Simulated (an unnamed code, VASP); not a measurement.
# PbSe: VASP beside the unnamed code

```xyz
2
Lattice="0.0000 3.1081 3.1081 3.1081 0.0000 3.1081 3.1081 3.1081 0.0000" Properties=species:S:1:pos:R:3 pbc="T T T"
Pb    3.1081    3.1081    3.1081
Se    0.0000    0.0000    0.0000
```

Alike in both runs: task single point; functional r2SCAN; k mesh 10 × 10 × 10; occupations gaussian, width 0.05 eV; no spin polarisation.

```csv
,VASP,unnamed code
version,VASP 6.6.1,unnamed code
potentials or method,"VASP PAW PBE potentials, release 64 (Pb_d, Se)","scalar-relativistic, plane waves, PAW"
plane-wave cutoff (eV),520,500
valence electrons in the cell,20,30
```

VASP gave:

```
gap on the k mesh at the Fermi level (eV) : 0.73
least direct gap on the mesh (eV)         : 0.73
pressure (GPa)                            : -0.9
```

**Question.** Estimate the unnamed code's values.

**Answer.** gap on the k mesh at the Fermi level (eV): 0.72; least direct gap on the mesh (eV): 0.72; pressure (GPa): -0.9.

VASP's potentials were made for PBE, not for r2SCAN. VASP's potentials hold 20 valence electrons a cell and the unnamed code's 30, so a difference there can come from the potentials and not from the codes.

Neither program's run includes spin-orbit coupling.

Run times:

- unnamed code: 5.4 s of wall time on 2 threads of an Arm Neoverse V1, started by `dft run input.yaml --threads 2 --pin off --max-ram 2662MiB --backend cpu --events-out ev --progress --plain --runs-dir out`.

Each time is that of a single run on a host shared with other jobs, which can slow it. A run may also have computed things that aren't shown. The unnamed code was a development build. These times show the scale of the cost.
